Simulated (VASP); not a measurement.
# NiO (Fm-3m) in VASP: single point with PBEsol+U

Aim: the single point of NiO with PBEsol+U.

All numbers are computed with VASP 6.6.1; they aren't measurements. Logs are shortened: lines on timing, memory, paths and dates and some standing lists are left out, and cuts for length are marked.

**1. The cell of the first run**

Symmetry: Fm-3m, No. 225, cubic system. Conventional cell: a = 4.183 Å, b = 4.183 Å, c = 4.183 Å, α = 90.00°, β = 90.00°, γ = 90.00°. Within 2.8 Å of Ni (site symmetry m-3m) lie 6 O at 2.09 Å. Within 2.8 Å of O (site symmetry m-3m) lie 6 Ni at 2.09 Å.

**2. Single point, PBEsol+U**

File INCAR:

```
PREC     = Accurate       # precision mode
ENCUT    = 520            # plane-wave cutoff, eV
EDIFF    = 1E-7           # SCF threshold, eV
ISMEAR   = 0              # smearing method
SIGMA    = 0.05           # smearing width, eV
LREAL    = False          # projectors in reciprocal space
LASPH    = True           # aspherical terms in the spheres
NELM     = 150            # most SCF steps
ALGO     = Normal         # electronic algorithm
ISIF     = 2              # what is computed and relaxed
LWAVE    = False          # write WAVECAR
LCHARG   = False          # write CHGCAR
LMAXMIX  = 4              # l up to which the mixer works
LDAU     = True           # DFT+U
LDAUTYPE = 2            
LDAUL    = 2 -1           # shell
LDAUU    = 5.5 0          # U, eV
LDAUJ    = 0 0          
LDAUPRINT= 1            
GGA      = PS             # functional
NBANDS   = 24             # bands
```

File KPOINTS:

```
Automatic mesh
0
Gamma
  9 9 9
```

File POSCAR:

```
NiO
1.0
    0.0000000000      2.0913095100      2.0913095100
    2.0913095100      0.0000000000      2.0913095100
    4.1826190200      4.1826190200      0.0000000000
Ni O
2 2
Direct
    0.0000000000      0.0000000000      0.0000000000
    0.0000000000      0.0000000000      0.5000000000
    0.5000000000      0.5000000000      0.2500000000
    0.5000000000      0.5000000000      0.7500000000
```

Potentials or basis: VASP PAW PBE potentials, release 64 (Ni, O).

Launch:

```bash
> cat potpaw_PBE.64/Ni/POTCAR potpaw_PBE.64/O/POTCAR > POTCAR
> mpirun -np 1 vasp_std > vasp.out
```

OUTCAR:

```text
PREC = Accurate
   ENCUT = 520
   EDIFF = 1E-7
   ISMEAR = 0
   LREAL = False
   LASPH = True
   NELM = 150
   ISIF = 2
   GGA = PS

 ion  position               nearest neighbor table
   1  0.000  0.000  0.000-   4 2.09   3 2.09   4 2.09   3 2.09   4 2.09   3 2.09   2 2.96   2 2.96
                             2 2.96   2 2.96   2 2.96   2 2.96
   2  0.000  0.000  0.500-   3 2.09   3 2.09   4 2.09   3 2.09   4 2.09   4 2.09   1 2.96   1 2.96
                             1 2.96   1 2.96   1 2.96   1 2.96
   3  0.500  0.500  0.250-   1 2.09   1 2.09   2 2.09   1 2.09   2 2.09   2 2.09
   4  0.500  0.500  0.750-   2 2.09   1 2.09   2 2.09   1 2.09   2 2.09   1 2.09

  LATTYP: Found a trigonal (rhomboedric) cell.
 ALAT       =     5.1226411937
 COS(alpha) =     0.8333333333

  Lattice vectors:

 A1 = (   4.1826190200,   2.0913095100,  -2.0913095100)
 A2 = (   2.0913095100,   2.0913095100,  -4.1826190200)
 A3 = (   2.0913095100,   4.1826190200,  -2.0913095100)

Analysis of symmetry for initial positions (statically):
=====================================================================
 Subroutine PRICEL returns following result:

  LATTYP: Found a face centered cubic cell.
 ALAT       =     4.1826190200

  Lattice vectors:

 A1 = (   0.0000000000,   2.0913095100,   2.0913095100)
 A2 = (   2.0913095100,   0.0000000000,   2.0913095100)
 A3 = (   2.0913095100,   2.0913095100,   0.0000000000)

   2 primitive cells build up your supercell.

 Routine SETGRP: Setting up the symmetry group for a
 trigonal (rhombohedral) supercell.

 Subroutine GETGRP returns: Found 12 space group operations
 (whereof 12 operations were pure point group operations)
 out of a pool of 12 trial point group operations.

The static configuration has the point symmetry D_3d.

Analysis of symmetry for dynamics (positions and initial velocities):
=====================================================================
 Subroutine PRICEL returns following result:

  LATTYP: Found a face centered cubic cell.
 ALAT       =     4.1826190200

  Lattice vectors:

 A1 = (   0.0000000000,   2.0913095100,   2.0913095100)
 A2 = (   2.0913095100,   0.0000000000,   2.0913095100)
 A3 = (   2.0913095100,   2.0913095100,   0.0000000000)

   2 primitive cells build up your supercell.

 Routine SETGRP: Setting up the symmetry group for a
 trigonal (rhombohedral) supercell.

 Subroutine GETGRP returns: Found 12 space group operations
 (whereof 12 operations were pure point group operations)
 out of a pool of 12 trial point group operations.

The dynamic configuration has the point symmetry D_3d.

 Subroutine INISYM returns: Found 12 space group operations
 (whereof 12 operations are pure point group operations),
 and found     2 'primitive' translations

----------------------------------------------------------------------------------------

[... 115 lines left out ...]
  Thomas-Fermi vector in A             =   2.668070
   LORBIT       =      0    0 simple, 1 ext, 2 COOP (PROOUT), +10 PAW based schemes
 LDA+U is selected, type is set to LDAUTYPE =  2
   angular momentum for each species LDAUL =     2   -1
   U (eV)           for each species LDAUU =   5.5  0.0
   J (eV)           for each species LDAUJ =   0.0  0.0
   GGA     = PS    functional components
   LHFCALC =     F    Hartree Fock is set to
   AEXX    =    0.0000 exact exchange contribution
   IVDW    =     0    specifies the selected vdW correction
   LEPSILON=     F    determine dielectric tensor
   LRPA    =     F    only Hartree local field effects (RPA)
 non-spin polarized calculation
 Gauss-broadening in eV      SIGMA  =   0.05
  energy-cutoff  :      520.00
  volume of cell :       36.59
 maximum number of plane-waves:      1020
 NGX is ok and might be reduce to    24

atom =   1  type =  1  l = 2

 onsite density matrix

spin component  1

  0.9737 -0.0000 -0.0000 -0.0000  0.0000
 -0.0000  0.9737 -0.0000  0.0000  0.0000
 -0.0000 -0.0000  0.6731 -0.0000  0.0000
 -0.0000  0.0000 -0.0000  0.9737 -0.0000
  0.0000  0.0000  0.0000 -0.0000  0.6731

spin component  2

  0.9737 -0.0000 -0.0000 -0.0000  0.0000
 -0.0000  0.9737 -0.0000  0.0000  0.0000
 -0.0000 -0.0000  0.6731 -0.0000  0.0000
 -0.0000  0.0000 -0.0000  0.9737 -0.0000
  0.0000  0.0000  0.0000 -0.0000  0.6731

 occupancies and eigenvectors

  o =  0.6731  v =  0.0000  0.0000  1.0000  0.0000  0.0000  0.0000  0.0000  0.0000  0.0000  0.0000      0.0000  0.0000  0.0000  0.0000  0.0000  0.0000  0.0000  0.0000  0.0000  0.0000
  o =  0.6731  v =  0.0000  0.0000  0.0000  0.0000  0.0000  0.0000  0.0000  1.0000  0.0000  0.0000      0.0000  0.0000  0.0000  0.0000  0.0000  0.0000  0.0000  0.0000  0.0000  0.0000
  o =  0.6731  v =  0.0000  0.0000  0.0000 -0.0000 -1.0000  0.0000  0.0000  0.0000  0.0000  0.0000      0.0000  0.0000  0.0000  0.0000  0.0000  0.0000  0.0000  0.0000  0.0000  0.0000
  o =  0.6731  v =  0.0000  0.0000  0.0000  0.0000  0.0000  0.0000  0.0000  0.0000 -0.0000 -1.0000      0.0000  0.0000  0.0000  0.0000  0.0000  0.0000  0.0000  0.0000  0.0000  0.0000
  o =  0.9737  v =  0.0000  0.0000  0.0000  0.0000  0.0000  0.4977  0.8094 -0.0000 -0.3117  0.0000      0.0000  0.0000  0.0000  0.0000  0.0000  0.0000  0.0000  0.0000  0.0000  0.0000
  o =  0.9737  v =  0.4977  0.8094 -0.0000 -0.3117  0.0000  0.0000  0.0000  0.0000  0.0000  0.0000      0.0000  0.0000  0.0000  0.0000  0.0000  0.0000  0.0000  0.0000  0.0000  0.0000
  o =  0.9737  v =  0.0000  0.0000  0.0000  0.0000  0.0000  0.6473 -0.1074 -0.0000  0.7547 -0.0000      0.0000  0.0000  0.0000  0.0000  0.0000  0.0000  0.0000  0.0000  0.0000  0.0000
  o =  0.9737  v =  0.6473 -0.1074 -0.0000  0.7547 -0.0000  0.0000  0.0000  0.0000  0.0000  0.0000      0.0000  0.0000  0.0000  0.0000  0.0000  0.0000  0.0000  0.0000  0.0000  0.0000
  o =  0.9738  v =  0.0000  0.0000  0.0000  0.0000  0.0000 -0.5774  0.5774 -0.0000  0.5774 -0.0000      0.0000  0.0000  0.0000  0.0000  0.0000  0.0000  0.0000  0.0000  0.0000  0.0000
  o =  0.9738  v = -0.5774  0.5774 -0.0000  0.5774 -0.0000  0.0000  0.0000  0.0000  0.0000  0.0000      0.0000  0.0000  0.0000  0.0000  0.0000  0.0000  0.0000  0.0000  0.0000  0.0000

atom =   2  type =  1  l = 2

 onsite density matrix

spin component  1

  0.9737 -0.0000 -0.0000 -0.0000  0.0000
 -0.0000  0.9737 -0.0000  0.0000  0.0000
 -0.0000 -0.0000  0.6731 -0.0000  0.0000
 -0.0000  0.0000 -0.0000  0.9737 -0.0000
  0.0000  0.0000  0.0000 -0.0000  0.6731

spin component  2

  0.9737 -0.0000 -0.0000 -0.0000  0.0000
 -0.0000  0.9737 -0.0000  0.0000  0.0000
 -0.0000 -0.0000  0.6731 -0.0000  0.0000
 -0.0000  0.0000 -0.0000  0.9737 -0.0000
  0.0000  0.0000  0.0000 -0.0000  0.6731

 occupancies and eigenvectors

  o =  0.6731  v = -0.0000 -0.0000 -0.1103  0.0000  0.9939  0.0000  0.0000  0.0000  0.0000  0.0000      0.0000  0.0000  0.0000  0.0000  0.0000  0.0000  0.0000  0.0000  0.0000  0.0000
  o =  0.6731  v =  0.0000  0.0000  0.0000  0.0000  0.0000 -0.0000 -0.0000 -0.1103  0.0000  0.9939      0.0000  0.0000  0.0000  0.0000  0.0000  0.0000  0.0000  0.0000  0.0000  0.0000
  o =  0.6731  v =  0.0000  0.0000  0.9939  0.0000  0.1103  0.0000  0.0000  0.0000  0.0000  0.0000      0.0000  0.0000  0.0000  0.0000  0.0000  0.0000  0.0000  0.0000  0.0000  0.0000
  o =  0.6731  v =  0.0000  0.0000  0.0000  0.0000  0.0000  0.0000  0.0000  0.9939  0.0000  0.1103      0.0000  0.0000  0.0000  0.0000  0.0000  0.0000  0.0000  0.0000  0.0000  0.0000
  o =  0.9737  v =  0.0000  0.0000  0.0000  0.0000  0.0000  0.6632  0.7441 -0.0000 -0.0808  0.0000      0.0000  0.0000  0.0000  0.0000  0.0000  0.0000  0.0000  0.0000  0.0000  0.0000
  o =  0.9737  v =  0.6632  0.7441 -0.0000 -0.0808  0.0000  0.0000  0.0000  0.0000  0.0000  0.0000      0.0000  0.0000  0.0000  0.0000  0.0000  0.0000  0.0000  0.0000  0.0000  0.0000
  o =  0.9737  v =  0.0000  0.0000  0.0000  0.0000  0.0000  0.4762 -0.3362 -0.0000  0.8125 -0.0000      0.0000  0.0000  0.0000  0.0000  0.0000  0.0000  0.0000  0.0000  0.0000  0.0000
  o =  0.9737  v =  0.4762 -0.3362 -0.0000  0.8125 -0.0000  0.0000  0.0000  0.0000  0.0000  0.0000      0.0000  0.0000  0.0000  0.0000  0.0000  0.0000  0.0000  0.0000  0.0000  0.0000
  o =  0.9738  v =  0.5774 -0.5774  0.0000 -0.5774  0.0000  0.0000  0.0000  0.0000  0.0000  0.0000      0.0000  0.0000  0.0000  0.0000  0.0000  0.0000  0.0000  0.0000  0.0000  0.0000
  o =  0.9738  v =  0.0000  0.0000  0.0000  0.0000  0.0000  0.5774 -0.5774  0.0000 -0.5774  0.0000      0.0000  0.0000  0.0000  0.0000  0.0000  0.0000  0.0000  0.0000  0.0000  0.0000

 number of electron      32.0000010 magnetization

 Free energy of the ion-electron system (eV)
  ---------------------------------------------------
  ext. energy  EPLUGINS =         0.00000000
  ---------------------------------------------------
  free energy    TOTEN  =       -18.61347470 eV

  energy without entropy =      -18.60811708  energy(sigma->0) =      -18.61079589

 E-fermi :   7.1000     XC(G=0): -12.8775

 val. band max:        7.0980698632   @ k =  -0.1111   0.4444   0.2222
 cond. band min:       7.1001673605   @ k =  -0.1111   0.3333   0.1111
 fundamental gap:      0.0020974973
 Fermi energy:         7.1000486143

 k-point     1 :       0.0000    0.0000    0.0000
  band No.  band energies     occupation
      1     -12.8821      2.00000
      2     -11.5391      2.00000
      3      -0.9697      2.00000
      4       1.7135      2.00000
      5       1.7135      2.00000
      6       3.7022      2.00000
[... 637 lines left out ...]
     23      18.7149      0.00000
     24      21.4252      0.00000

 [... further k-points ...]

------------------------ aborting loop because EDIFF is reached ----------------------------------------

  FORCE on cell =-STRESS in cart. coord.  units (eV):
  Direction    XX          YY          ZZ          XY          YZ          ZX
  --------------------------------------------------------------------------------------
  -------------------------------------------------------------------------------------
  Total       -4.9243070     -4.9243070     -4.9243070     -0.0163272      0.0163272      0.0163272
  in kB     -215.6456853   -215.6456853   -215.6456853     -0.7150041      0.7150041      0.7150041
  external PRESSURE =    -215.6456853 kB  Pullay stress =       0.0000000 kB

 VOLUME and BASIS-vectors are now :
 -----------------------------------------------------------------------------
  energy-cutoff  :      520.00
  volume of cell :       36.59
      direct lattice vectors                 reciprocal lattice vectors
     0.000000000  2.091309510  2.091309510    -0.239084649  0.239084649  0.239084649
     2.091309510  0.000000000  2.091309510     0.239084649 -0.239084649  0.239084649
     4.182619020  4.182619020  0.000000000     0.119542324  0.119542324 -0.119542324

 POSITION                                       TOTAL-FORCE (eV/Angst)
 -----------------------------------------------------------------------------------
      0.00000      0.00000      0.00000         0.000000     -0.000000      0.000000
      2.09131      2.09131      0.00000         0.000000      0.000000      0.000000
      2.09131      2.09131      2.09131        -0.000000     -0.000000     -0.000000
      4.18262      4.18262      2.09131         0.000000      0.000000     -0.000000
 -----------------------------------------------------------------------------------
    total drift:                                0.000000     -0.000000     -0.000000

  FREE ENERGIE OF THE ION-ELECTRON SYSTEM (eV)
  ---------------------------------------------------
  free  energy   TOTEN  =       -18.6134747019 eV

  energy  without entropy=      -18.6081170775  energy(sigma->0) =      -18.61079589
```

It took 1.9 min on 1 thread of Oxide Virtual Turin-like, shared host; peak memory 0.18 GiB.

Results:

- Free energy: -18.6135 eV
- Pressure: -21.6 GPa
- Band gap on the k mesh: zero (bands 16 and 17 overlap by 0.36 eV)

Eigenvalues of the final occupation matrices:
```tsv
site	spin	trace	eigenvalues
site 1 d	1	4.27	0.67 0.67 0.97 0.97 0.97
site 1 d	2	4.27	0.67 0.67 0.97 0.97 0.97
site 2 d	1	4.27	0.67 0.67 0.97 0.97 0.97
site 2 d	2	4.27	0.67 0.67 0.97 0.97 0.97
```

Caveat: the cell stands under tension; the PAW data sets were made with another functional, which shifts forces and pressure a little; the run has no spin polarisation; U without spin polarisation on a metal has little footing.
